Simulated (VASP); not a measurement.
Input of a VASP 6.6.1 run:

Contents of INCAR:

```
ALGO     = Normal         # electronic algorithm
EDIFF    = 1E-6           # SCF threshold, eV
ENCUT    = 500            # plane-wave cutoff, eV
GGA      = PE             # functional
GGA_COMPAT= F            
ISIF     = 2              # what is computed and relaxed
ISMEAR   = -1             # smearing method
LASPH    = T              # aspherical terms in the spheres
LCHARG   = T              # write CHGCAR
LELF     = T              # ELF
LREAL    = F              # projectors in reciprocal space
LVHAR    = T            
LWAVE    = F              # write WAVECAR
NBANDS   = 12             # bands
NELM     = 120            # most SCF steps
PREC     = Accurate       # precision mode
SIGMA    = 0.15           # smearing width, eV
```

Contents of KPOINTS:

```
k-points
0
Gamma
  20 20 20
```

POSCAR

```
Au
1.0
    0.0000000000      2.0130068520      2.0130068520
    2.0130068520      0.0000000000      2.0130068520
    2.0130068520      2.0130068520      0.0000000000
Au
1
Direct
    0.0000000000      0.0000000000      0.0000000000
```

Potentials or basis: VASP PAW PBE potentials, release 64 (Au).

Run with:

```console
$ cat potpaw_PBE.64/Au/POTCAR > POTCAR
$ mpirun -np 1 vasp_std > vasp.out
```

Task: Predict the pressure.

Result: 17.7 GPa.

Task: Estimate the band gap on the k mesh.

Result: Zero (an odd number of electrons rules out a gap without spin polarisation).

Caveat: the cell stands under pressure; spin-orbit coupling is left out, which moves the levels of the heavy elements.

Cost: the PBE single point behind this took 36 s (wall time) on one MPI rank of Intel Xeon 8481C. The host was shared with other jobs.
